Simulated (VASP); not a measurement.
# Cs3N (Im-3m) in VASP: single point with PBE

Aim: the single point of Cs3N with PBE.

Everything below comes from runs of VASP 6.6.1. Logs are shortened: lines on timing, memory, paths and dates and some standing lists are left out, and cuts for length are marked.

## 1. The cell of the first run

The structure is cubic, space group Im-3m (No. 229). The conventional cell has a = 7.084 Å, b = 7.084 Å, c = 7.084 Å, α = 90.00°, β = 90.00°, γ = 90.00°. Within 4.7 Å of Cs (site symmetry 4/mmm) lie 4 Cs at 3.54 Å and 2 N at 3.54 Å. Within 4.7 Å of N (site symmetry m-3m) lie 6 Cs at 3.54 Å.

The cell was generated, and may not be a known phase.

## 2. Single point, PBE

File INCAR:

```
PREC = Accurate
ENCUT = 600
EDIFF = 1E-6
ISMEAR = 0
SIGMA = 0.15
LREAL = False
LASPH = True
NELM = 120
ALGO = Normal
ISIF = 2
LWAVE = False
LCHARG = False
GGA = PE
NBANDS = 24
GGA_COMPAT = False
```

File KPOINTS:

```
Automatic mesh
0
Gamma
  3 3 3
```

File POSCAR:

```
Cs3N
1.0
   -3.5418518100      3.5418518100      3.5418518100
    3.5418518100     -3.5418518100      3.5418518100
    3.5418518100      3.5418518100     -3.5418518100
Cs N
3 1
Direct
    0.0000000000      0.5000000000      0.5000000000
    0.5000000000      0.0000000000      0.5000000000
    0.5000000000      0.5000000000      0.0000000000
    0.0000000000      0.0000000000      0.0000000000
```

Potentials or basis: VASP PAW PBE potentials, release 64 (Cs_sv, N).

Launch:

```bash
cat potpaw_PBE.64/Cs_sv/POTCAR potpaw_PBE.64/N/POTCAR > POTCAR
mpirun -np 1 vasp_std > vasp.out
```

OUTCAR:

```text
PREC = Accurate
   ENCUT = 600
   EDIFF = 1E-6
   ISMEAR = 0
   LREAL = False
   LASPH = True
   NELM = 120
   ISIF = 2
   GGA = PE

 ion  position               nearest neighbor table
   1  0.000  0.500  0.500-
   2  0.500  0.000  0.500-
   3  0.500  0.500  0.000-
   4  0.000  0.000  0.000-

  LATTYP: Found a body centered cubic cell.
 ALAT       =     7.0837036200

  Lattice vectors:

 A1 = (  -3.5418518100,   3.5418518100,   3.5418518100)
 A2 = (   3.5418518100,  -3.5418518100,   3.5418518100)
 A3 = (   3.5418518100,   3.5418518100,  -3.5418518100)

Analysis of symmetry for initial positions (statically):
=====================================================================
 Subroutine PRICEL returns:
 Original cell was already a primitive cell.

 Routine SETGRP: Setting up the symmetry group for a
 body centered cubic supercell.

 Subroutine GETGRP returns: Found 48 space group operations
 (whereof 48 operations were pure point group operations)
 out of a pool of 48 trial point group operations.

The static configuration has the point symmetry O_h .

Analysis of symmetry for dynamics (positions and initial velocities):
=====================================================================
 Subroutine PRICEL returns:
 Original cell was already a primitive cell.

 Routine SETGRP: Setting up the symmetry group for a
 body centered cubic supercell.

 Subroutine GETGRP returns: Found 48 space group operations
 (whereof 48 operations were pure point group operations)
 out of a pool of 48 trial point group operations.

The dynamic configuration has the point symmetry O_h .

 Subroutine INISYM returns: Found 48 space group operations
 (whereof 48 operations are pure point group operations),
 and found     1 'primitive' translations

----------------------------------------------------------------------------------------

                                     Primitive cell

  volume of cell :     177.7261

[... 63 lines left out ...]
   ISTART =      0    job   : 0-new  1-cont  2-samecut
   ICHARG =      2    charge: 1-file 2-atom 10-const
   ISPIN  =      1    spin polarized calculation?
   LNONCOLLINEAR =      F non collinear calculations
   LSORBIT =      F    spin-orbit coupling
   LASPH  =      T    aspherical Exc in radial PAW
   ENCUT  =  600.0 eV  44.10 Ry    6.64 a.u.  12.25 12.25 12.25*2*pi/ulx,y,z
   NELM   =    120;   NELMIN=  2; NELMDL= -5     # of ELM steps
   EDIFF  = 0.1E-05   stopping-criterion for ELM
   LREAL  =      F    real-space projection
   EDIFFG = 0.1E-04   stopping-criterion for IOM
   NSW    =      0    number of steps for IOM
   IBRION =     -1    ionic relax: 0-MD 1-quasi-New 2-CG
   NFREE  =      0    steps in history (QN), initial steepest desc. (CG)
   ISIF   =      2    stress and relaxation
   ISYM   =      2    0-nonsym 1-usesym 2-fastsym
   POTIM  = 0.5000    time-step for ionic-motion
   TEBEG  =    0.0;   TEEND  =   0.0 temperature during run
   PSTRESS=    0.0 pullay stress
   NELECT =      32.0000    total number of electrons
   NUPDOWN=      -1.0000    fix difference up-down
   EMIN   =  10.00;   EMAX   =-10.00  energy-range for DOS
   EFERMI =   0.00;   METHOD = LEGACY
   ISMEAR =     0;   SIGMA  =   0.15  broadening in eV -4-tet -1-fermi 0-gaus
   EFERMI_NEDOS =   21; number of points for ismear=-14 and -15
   IALGO  =     38    algorithm
   IMIX   =      4    mixing-type and parameters
     AMIX     =   0.40;   BMIX     =  1.00
     AMIX_MAG =   1.60;   BMIX_MAG =  1.00
  volume/ion in A,a.u.               =      44.43       299.84
  Fermi-wavevector in a.u.,A,eV,Ry     =   0.924431  1.746921 11.627164  0.854572
  Thomas-Fermi vector in A             =   2.050176
   LORBIT       =      0    0 simple, 1 ext, 2 COOP (PROOUT), +10 PAW based schemes
   GGA     = PE    functional components
   LHFCALC =     F    Hartree Fock is set to
   AEXX    =    0.0000 exact exchange contribution
   IVDW    =     0    specifies the selected vdW correction
   LEPSILON=     F    determine dielectric tensor
   LRPA    =     F    only Hartree local field effects (RPA)
 non-spin polarized calculation
 Gauss-broadening in eV      SIGMA  =   0.15
  energy-cutoff  :      600.00
  volume of cell :      177.73
 maximum number of plane-waves:      5979
 NGX is ok and might be reduce to    50

 number of electron      32.0000003 magnetization

 Free energy of the ion-electron system (eV)
  ---------------------------------------------------
  ext. energy  EPLUGINS =         0.00000000
  ---------------------------------------------------
  free energy    TOTEN  =        -6.61143870 eV

  energy without entropy =       -6.58107151  energy(sigma->0) =       -6.59625510

 E-fermi :   2.2700     XC(G=0):  -7.6778

 val. band max:        2.2085879701   @ k =   0.0000   0.0000   0.0000
 cond. band min:       2.3352132405   @ k =   0.0000   0.0000   0.0000
 fundamental gap:      0.1266252704
 Fermi energy:         2.2700146184

 k-point     1 :       0.0000    0.0000    0.0000
  band No.  band energies     occupation
      1     -21.7894      2.00000
      2     -21.3047      2.00000
      3     -21.3047      2.00000
      4      -9.5491      2.00000
      5      -9.5491      2.00000
      6      -9.5491      2.00000
[... 97 lines left out ...]
     23       5.0839      0.00000
     24       5.0839      0.00000

------------------------ aborting loop because EDIFF is reached ----------------------------------------

  FORCE on cell =-STRESS in cart. coord.  units (eV):
  Direction    XX          YY          ZZ          XY          YZ          ZX
  --------------------------------------------------------------------------------------
  -------------------------------------------------------------------------------------
  Total        0.0040774      0.0040774      0.0040774      0.0000000      0.0000000     -0.0000000
  in kB        0.0367572      0.0367572      0.0367572      0.0000000      0.0000000     -0.0000000
  external PRESSURE =       0.0367572 kB  Pullay stress =       0.0000000 kB

 VOLUME and BASIS-vectors are now :
 -----------------------------------------------------------------------------
  energy-cutoff  :      600.00
  volume of cell :      177.73
      direct lattice vectors                 reciprocal lattice vectors
    -3.541851810  3.541851810  3.541851810     0.000000000  0.141169091  0.141169091
     3.541851810 -3.541851810  3.541851810     0.141169091  0.000000000  0.141169091
     3.541851810  3.541851810 -3.541851810     0.141169091  0.141169091  0.000000000

 POSITION                                       TOTAL-FORCE (eV/Angst)
 -----------------------------------------------------------------------------------
      3.54185      0.00000      0.00000         0.000000     -0.000000      0.000000
      0.00000      3.54185      0.00000         0.000000      0.000000      0.000000
      0.00000      0.00000      3.54185        -0.000000     -0.000000     -0.000000
      0.00000      0.00000      0.00000         0.000000      0.000000      0.000000
 -----------------------------------------------------------------------------------
    total drift:                                0.000000      0.000000     -0.000000

  FREE ENERGIE OF THE ION-ELECTRON SYSTEM (eV)
  ---------------------------------------------------
  free  energy   TOTEN  =        -6.6114386980 eV

  energy  without entropy=       -6.5810715059  energy(sigma->0) =       -6.59625510
```

OSZICAR:

```text
N       E                     dE             d eps       ncg     rms          rms(c)
DAV:   1     0.233208578423E+03    0.23321E+03   -0.13738E+04   192   0.124E+03
DAV:   2     0.108519863189E+02   -0.22236E+03   -0.21058E+03   288   0.209E+02
DAV:   3    -0.129689914152E+02   -0.23821E+02   -0.23690E+02   248   0.743E+01
[... 16 lines left out ...]
DAV:  20    -0.661145130654E+01    0.19996E-02   -0.71614E-03   272   0.390E-01    0.691E-02
DAV:  21    -0.661147389412E+01   -0.22588E-04   -0.27740E-04   256   0.756E-02    0.422E-02
DAV:  22    -0.661145482643E+01    0.19068E-04   -0.39100E-05   248   0.297E-02    0.315E-02
DAV:  23    -0.661143937142E+01    0.15455E-04   -0.87524E-05   256   0.443E-02    0.635E-03
DAV:  24    -0.661143869795E+01    0.67347E-06   -0.27544E-06   208   0.805E-03
   1 F= -.66114387E+01 E0= -.65962551E+01  d E =-.303672E-01
```

stdout:

```text
POSCAR found type information on POSCAR CsN
 POSCAR found :  2 types and       4 ions
 scaLAPACK will be used
 LDA part: xc-table for (Slater+PW92), standard interpolation
 POSCAR, INCAR and KPOINTS ok, starting setup
 FFT: planning ... GRIDC
 FFT: planning ... GRID_SOFT
 FFT: planning ... GRID
 WAVECAR not read
 entering main loop
```

It took 66 s on 1 thread of Intel Xeon 8259CL, shared host; peak memory 0.34 GiB.

Results:

```
Free energy            : -6.6114 eV
Pressure               : 0.0 GPa
Band gap on the k mesh : zero (filled and empty bands touch)
```

Caveat: the k points lie up to 0.42 Å⁻¹ apart; semilocal functionals underestimate gaps, and a narrow one can read as zero; spin-orbit coupling is left out, which moves the levels of the heavy elements.

The gap in the log of VASP goes by the Fermi energy; the results here count the filled bands.